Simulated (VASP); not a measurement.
The system is Mg.

```xyz
2
Lattice="3.2093 0.0000 0.0000 -1.6046 2.7793 0.0000 0.0000 0.0000 5.2103" Properties=species:S:1:pos:R:3 pbc="T T T"
Mg    0.0000    1.8529    1.3026
Mg    1.6047    0.9264    3.9077
```

| Item | Value |
| --- | --- |
| Program | VASP 6.6.1 |
| Task | relaxation of cell and atoms |
| Functional | LDA |
| Potentials or basis | VASP PAW LDA potentials, release 64 (Mg_sv) |
| Cutoff | 840 eV |
| k mesh | 7 × 7 × 4 |
| Occupations | fermi-dirac, width 0.05 eV |
| Spin | no spin polarisation |

At the start: pressure -2.6 GPa; volume 23.24 Å³/atom.

Task: Where does the relaxation end?

Result: Over 9 steps the energy falls by 19.3 meV/atom and the volume is 21.76 Å³/atom (-6.3 %); space group P6_3/mmc (No. 194, to 0.1 Å) before and after.

The path:
```tsv
step	energy change (eV)	largest force (eV/Å)	pressure (GPa)	volume (Å³)
1	0.0000	0.0000	-2.62	46.47
2	-0.0333	0.0000	-0.60	43.96
3	-0.0357	0.0000	0.16	43.17
4	-0.0357	0.0000	0.23	43.10
5	-0.0370	0.0000	0.11	43.23
6	-0.0383	0.0000	-0.18	43.62
7	-0.0385	0.0000	-0.06	43.47
8	-0.0386	0.0000	-0.12	43.52
9	-0.0386	0.0000	-0.11	43.53
```

Final structure:
```cif
data_structure
_symmetry_space_group_name_H-M 'P 1'
_symmetry_Int_Tables_number 1
_cell_length_a 3.0887
_cell_length_b 3.0887
_cell_length_c 5.2684
_cell_angle_alpha 90.000
_cell_angle_beta 90.000
_cell_angle_gamma 120.000
_cell_volume 43.53
loop_
_atom_site_label
_atom_site_type_symbol
_atom_site_fract_x
_atom_site_fract_y
_atom_site_fract_z
_atom_site_occupancy
Mg1 Mg 0.33333 0.66667 0.25000 1
Mg2 Mg 0.66667 0.33333 0.75000 1
```

The LDA cell relaxation behind this (2 atoms in its input) took 2.3 min on one MPI rank of Intel Xeon Platinum 8259CL (Skylake/Cascade Lake). The command was `mpirun -np 1 vasp_std > vasp.out`. The host was shared with other jobs.
